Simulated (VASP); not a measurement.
# CaBr (P1) in VASP: single point with PBE

Aim: the single point of CaBr with PBE.

Everything below comes from runs of VASP 6.6.1. Logs are shortened: lines on timing, memory, paths and dates and some standing lists are left out, and cuts for length are marked.

## 1. The cell of the first run

The typed cell holds 8 atoms: a = 4.084 Å, b = 8.168 Å, c = 9.672 Å, α = 90.00°, β = 90.00°, γ = 120.00°.

## 2. Single point, PBE

INCAR

```
SYSTEM = CaBr
  PREC = Accurate
  ENCUT = 400
  EDIFF = 1E-6
  ISMEAR = -1
  SIGMA = 0.1
  LREAL = .FALSE.
  LASPH = .TRUE.
  NELM = 120
  ALGO = Normal
  ISIF = 2
  LWAVE = .FALSE.
  LCHARG = .TRUE.
  GGA = PE
  LELF = .TRUE.
  LVHAR = .TRUE.
  NBANDS = 44
  GGA_COMPAT = .FALSE.
```

KPOINTS

```
Automatic mesh
0
G
  2 2 1
  0 0 0
```

POSCAR

```
CaBr
1.0
    4.0841500000      0.0000000000      0.0000000000
   -4.0841500000      7.0739553057      0.0000000000
    0.0000000000      0.0000000000      9.6721300000
Ca Br
4 4
Direct
    0.3218852930      0.3147533316      0.3457715105
    0.6836694542      0.1761430411      0.8421942220
    0.3325754724      0.8265962601      0.3384963808
    0.6580410498      0.6679510678      0.8434337628
    0.3234753839      0.3336334339      0.0352874703
    0.6638186824      0.1646785921      0.5339883769
    0.3324123563      0.8345513570      0.0304647477
    0.6822140832      0.6744376793      0.5342791092
```

Potentials or basis: VASP PAW PBE potentials, release 64 (Ca_sv, Br).

On the command line:

```
cat potpaw_PBE.64/Ca_sv/POTCAR potpaw_PBE.64/Br/POTCAR > POTCAR
mpirun -np 1 vasp_std > vasp.out
```

OUTCAR:

```text
SYSTEM = CaBr
   PREC = Accurate
   ENCUT = 400
   EDIFF = 1E-6
   ISMEAR = -1
   LREAL = .FALSE.
   LASPH = .TRUE.
   NELM = 120
   ISIF = 2
   GGA = PE

 ion  position               nearest neighbor table
   1  0.322  0.315  0.346-   6 2.91   6 2.96
   2  0.684  0.176  0.842-   5 2.93   6 2.98
   3  0.333  0.827  0.338-   7 2.98   8 2.98
   4  0.658  0.668  0.843-   7 2.95
   5  0.323  0.334  0.035-   2 2.93
   6  0.664  0.165  0.534-   1 2.91   1 2.96   2 2.98
   7  0.332  0.835  0.030-   4 2.95   3 2.98
   8  0.682  0.674  0.534-   3 2.98

  LATTYP: Found a simple orthorhombic cell.
 ALAT       =     4.0841500000
 B/A-ratio  =     1.7320508076
 C/A-ratio  =     2.3682112557

  Lattice vectors:

 A1 = (   4.0841500000,   0.0000000000,   0.0000000000)
 A2 = (   0.0000000000,   7.0739553057,   0.0000000000)
 A3 = (   0.0000000000,   0.0000000000,   9.6721300000)

Analysis of symmetry for initial positions (statically):
=====================================================================
 Subroutine PRICEL returns:
 Original cell was already a primitive cell.

 Routine SETGRP: Setting up the symmetry group for a
 simple orthorhombic supercell.

 Subroutine GETGRP returns: Found  1 space group operations
 (whereof  1 operations were pure point group operations)
 out of a pool of  8 trial point group operations.

The static configuration has the point symmetry C_1 .

Analysis of symmetry for dynamics (positions and initial velocities):
=====================================================================
 Subroutine PRICEL returns:
 Original cell was already a primitive cell.

 Routine SETGRP: Setting up the symmetry group for a
 simple orthorhombic supercell.

 Subroutine GETGRP returns: Found  1 space group operations
 (whereof  1 operations were pure point group operations)
 out of a pool of  8 trial point group operations.

The dynamic configuration has the point symmetry C_1 .

 Subroutine INISYM returns: Found  1 space group operations
 (whereof  1 operations are pure point group operations),
 and found     1 'primitive' translations

----------------------------------------------------------------------------------------

                                     Primitive cell

  volume of cell :     279.4384

  direct lattice vectors                    reciprocal lattice vectors
     4.084150000  0.000000000  0.000000000     0.244848989  0.141363630  0.000000000
    -4.084150000  7.073955306  0.000000000     0.000000000  0.141363630  0.000000000
     0.000000000  0.000000000  9.672130000     0.000000000  0.000000000  0.103389843

  length of vectors
     4.084150000  8.168300000  9.672130000     0.282727260  0.141363630  0.103389843

  position of ions in fractional coordinates (direct lattice)
     0.321885293  0.314753332  0.345771511
     0.683669454  0.176143041  0.842194222
     0.332575472  0.826596260  0.338496381
     0.658041050  0.667951068  0.843433763
     0.323475384  0.333633434  0.035287470
     0.663818682  0.164678592  0.533988377
     0.332412356  0.834551357  0.030464748
     0.682214083  0.674437679  0.534279109

  ion indices of the primitive-cell ions
   primitive index   ion index
                 1           1
                 2           2
                 3           3
                 4           4
                 5           5
                 6           6
                 7           7
                 8           8

----------------------------------------------------------------------------------------

 KPOINTS: Automatic mesh

Automatic generation of k-mesh.
 Grid dimensions read from file:
 generate k-points for:    2    2    1

 Generating k-lattice:

  Cartesian coordinates                     Fractional coordinates (reciprocal lattice)
     0.122424495  0.070681815  0.000000000     0.500000000  0.000000000  0.000000000
     0.000000000  0.070681815  0.000000000     0.000000000  0.500000000  0.000000000
     0.000000000  0.000000000  0.103389843     0.000000000  0.000000000  1.000000000

  Length of vectors
     0.141363630  0.070681815  0.103389843

  Shift w.r.t. Gamma in fractional coordinates (k-lattice)
     0.000000000  0.000000000  0.000000000

 Subroutine IBZKPT returns following result:
 ===========================================

 Found      4 irreducible k-points:

 Following reciprocal coordinates:
            Coordinates               Weight
  0.000000  0.000000  0.000000      1.000000
  0.500000  0.000000  0.000000      1.000000
  0.000000  0.500000  0.000000      1.000000
  0.500000  0.500000  0.000000      1.000000
   k-points           NKPTS =      4   k-points in BZ     NKDIM =      4   number of bands    NBANDS=     44
   number of dos      NEDOS =    301   number of ions     NIONS =      8
   total plane-waves  NPLWV =  96768
   dimension x,y,z NGX =    28 NGY =   54 NGZ =   64
   dimension x,y,z NGXF=    56 NGYF=  108 NGZF=  128
   ions per type =               4   4
   NGX,Y,Z   is equivalent  to a cutoff of  11.40, 10.99, 11.00 a.u.
   NGXF,Y,Z  is equivalent  to a cutoff of  22.79, 21.98, 22.00 a.u.
 SYSTEM =  CaBr
   PREC   = accura    normal or accurate (medium, high low for compatibility)
   ISTART =      0    job   : 0-new  1-cont  2-samecut
   ICHARG =      2    charge: 1-file 2-atom 10-const
   ISPIN  =      1    spin polarized calculation?
   LNONCOLLINEAR =      F non collinear calculations
   LSORBIT =      F    spin-orbit coupling
   LASPH  =      T    aspherical Exc in radial PAW
   ENCUT  =  400.0 eV  29.40 Ry    5.42 a.u.   6.66 13.32 15.77*2*pi/ulx,y,z
   NELM   =    120;   NELMIN=  2; NELMDL= -5     # of ELM steps
   EDIFF  = 0.1E-05   stopping-criterion for ELM
   LREAL  =      F    real-space projection
   EDIFFG = 0.1E-04   stopping-criterion for IOM
   NSW    =      0    number of steps for IOM
   IBRION =     -1    ionic relax: 0-MD 1-quasi-New 2-CG
   NFREE  =      0    steps in history (QN), initial steepest desc. (CG)
   ISIF   =      2    stress and relaxation
   ISYM   =      2    0-nonsym 1-usesym 2-fastsym
   POTIM  = 0.5000    time-step for ionic-motion
   TEBEG  =    0.0;   TEEND  =   0.0 temperature during run
   PSTRESS=    0.0 pullay stress
   NELECT =      68.0000    total number of electrons
   NUPDOWN=      -1.0000    fix difference up-down
   EMIN   =  10.00;   EMAX   =-10.00  energy-range for DOS
   EFERMI =   0.00;   METHOD = LEGACY
   ISMEAR =    -1;   SIGMA  =   0.10  broadening in eV -4-tet -1-fermi 0-gaus
   EFERMI_NEDOS =   21; number of points for ismear=-14 and -15
   IALGO  =     38    algorithm
   IMIX   =      4    mixing-type and parameters
     AMIX     =   0.40;   BMIX     =  1.00
     AMIX_MAG =   1.60;   BMIX_MAG =  1.00
  volume/ion in A,a.u.               =      34.93       235.72
  Fermi-wavevector in a.u.,A,eV,Ry     =   1.022074  1.931440 14.213131  1.044636
  Thomas-Fermi vector in A             =   2.155734
   LORBIT       =      0    0 simple, 1 ext, 2 COOP (PROOUT), +10 PAW based schemes
   GGA     = PE    functional components
   LHFCALC =     F    Hartree Fock is set to
   AEXX    =    0.0000 exact exchange contribution
   IVDW    =     0    specifies the selected vdW correction
   LEPSILON=     F    determine dielectric tensor
   LRPA    =     F    only Hartree local field effects (RPA)
 non-spin polarized calculation
  energy-cutoff  :      400.00
  volume of cell :      279.44
 maximum number of plane-waves:      5105
 NGX is ok and might be reduce to    28
   NGX = 13   NGY = 27   NGZ = 31

 number of electron      67.9999996 magnetization

 Free energy of the ion-electron system (eV)
  ---------------------------------------------------
  ext. energy  EPLUGINS =         0.00000000
  ---------------------------------------------------
  free energy    TOTEN  =       -24.04117832 eV

  energy without entropy =      -23.70641438  energy(sigma->0) =      -23.87379635

 E-fermi :   3.2398     XC(G=0):  -7.9539

 val. band max:        3.2396714305   @ k =   0.5000   0.0000   0.0000
 cond. band min:       3.2525189537   @ k =   0.0000   0.0000   0.0000
 fundamental gap:      0.0128475232
 Fermi energy:         3.2397602459

 k-point     1 :       0.0000    0.0000    0.0000
  band No.  band energies     occupation
      1     -39.2981      2.00000
      2     -39.2826      2.00000
      3     -39.2761      2.00000
      4     -39.2751      2.00000
      5     -20.3567      2.00000
      6     -20.3540      2.00000
[... 36 lines left out ...]
     43       5.2502      0.00000
     44       5.3038      0.00000

 k-point     2 :       0.5000    0.0000    0.0000
  band No.  band energies     occupation
      1     -39.2950      2.00000
      2     -39.2783      2.00000
      3     -39.2750      2.00000
      4     -39.2727      2.00000
      5     -20.3714      2.00000
      6     -20.3494      2.00000
[... 36 lines left out ...]
     43       5.6592      0.00000
     44       5.6664      0.00000

 k-point     3 :       0.0000    0.5000    0.0000
  band No.  band energies     occupation
      1     -39.2978      2.00000
      2     -39.2811      2.00000
      3     -39.2776      2.00000
      4     -39.2754      2.00000
      5     -20.3328      2.00000
      6     -20.3212      2.00000
[... 36 lines left out ...]
     43       5.4251      0.00000
     44       5.5502      0.00000

 k-point     4 :       0.5000    0.5000    0.0000
  band No.  band energies     occupation
      1     -39.2950      2.00000
      2     -39.2784      2.00000
      3     -39.2749      2.00000
      4     -39.2728      2.00000
      5     -20.3619      2.00000
      6     -20.3322      2.00000
[... 36 lines left out ...]
     43       5.5044      0.00000
     44       5.5592      0.00000

------------------------ aborting loop because EDIFF is reached ----------------------------------------

  FORCE on cell =-STRESS in cart. coord.  units (eV):
  Direction    XX          YY          ZZ          XY          YZ          ZX
  --------------------------------------------------------------------------------------
  -------------------------------------------------------------------------------------
  Total        1.9608376      1.0400448     -0.3632344     -0.0134995     -0.1463849      0.1279515
  in kB       11.2425826      5.9631607     -2.0826268     -0.0774005     -0.8393067      0.7336178
  external PRESSURE =       5.0410388 kB  Pullay stress =       0.0000000 kB

 VOLUME and BASIS-vectors are now :
 -----------------------------------------------------------------------------
  energy-cutoff  :      400.00
  volume of cell :      279.44
      direct lattice vectors                 reciprocal lattice vectors
     4.084150000  0.000000000  0.000000000     0.244848989  0.141363630  0.000000000
    -4.084150000  7.073955306  0.000000000     0.000000000  0.141363630  0.000000000
     0.000000000  0.000000000  9.672130000     0.000000000  0.000000000  0.103389843

 POSITION                                       TOTAL-FORCE (eV/Angst)
 -----------------------------------------------------------------------------------
      0.02913      2.22655      3.34435        -0.056947      0.279982     -0.232142
      2.07281      1.24603      8.14581        -0.110981     -0.105526     -0.146246
     -2.01766      5.84730      3.27398         0.005721      0.032966     -0.080055
     -0.04047      4.72506      8.15780         0.072427     -0.077803     -0.206616
     -0.04149      2.36011      0.34131         0.089589      0.071384      0.196792
      2.03856      1.16493      5.16480         0.059952     -0.120036      0.228182
     -2.05081      5.90358      0.29466        -0.039493      0.079175      0.145436
      0.03176      4.77094      5.16762        -0.020267     -0.160142      0.094649
 -----------------------------------------------------------------------------------
    total drift:                               -0.000232      0.000355     -0.001064

  FREE ENERGIE OF THE ION-ELECTRON SYSTEM (eV)
  ---------------------------------------------------
  free  energy   TOTEN  =       -24.0411783197 eV

  energy  without entropy=      -23.7064143790  energy(sigma->0) =      -23.87379635
```

It took 54 s on 1 thread of Intel Xeon Platinum 8259CL at 2.50GHz (Skylake/Cascade Lake), shared host; peak memory 0.29 GiB.

Results:

| Quantity | Value |
| --- | --- |
| Free energy | -24.0412 eV |
| Pressure | 0.5 GPa |
| Largest force | 0.368 eV/Å |
| Band gap on the k mesh | zero (bands 34 and 35 overlap by 0.22 eV) |

Forces on the atoms (eV/Å):
```
Ca  -0.057  0.280 -0.232
Ca  -0.111 -0.106 -0.146
Ca   0.006  0.033 -0.080
Ca   0.072 -0.078 -0.207
Br   0.090  0.071  0.197
Br   0.060 -0.120  0.228
Br  -0.039  0.079  0.145
Br  -0.020 -0.160  0.095
```

Levels at points of the mesh, in eV from the Fermi level:
| k point | band 31 | band 32 | band 33 | band 34 | band 35 | band 36 | band 37 | band 38 |
| --- | --- | --- | --- | --- | --- | --- | --- | --- |
| (0.00, 0.00, 0.00) | -4.26 | -4.21 | -1.79 | -0.05 | 0.01 | 0.16 | 0.91 | 0.99 |
| (0.50, 0.00, 0.00) | -4.59 | -4.53 | -0.03 | 0.00 | 0.11 | 0.13 | 0.84 | 0.87 |
| (0.00, 0.50, 0.00) | -4.45 | -4.38 | -0.69 | -0.67 | -0.14 | -0.11 | 0.91 | 0.95 |
| (0.50, 0.50, 0.00) | -4.98 | -4.89 | 0.07 | 0.08 | 0.46 | 0.49 | 0.86 | 0.88 |

Caveat: the k points lie up to 0.77 Å⁻¹ apart.
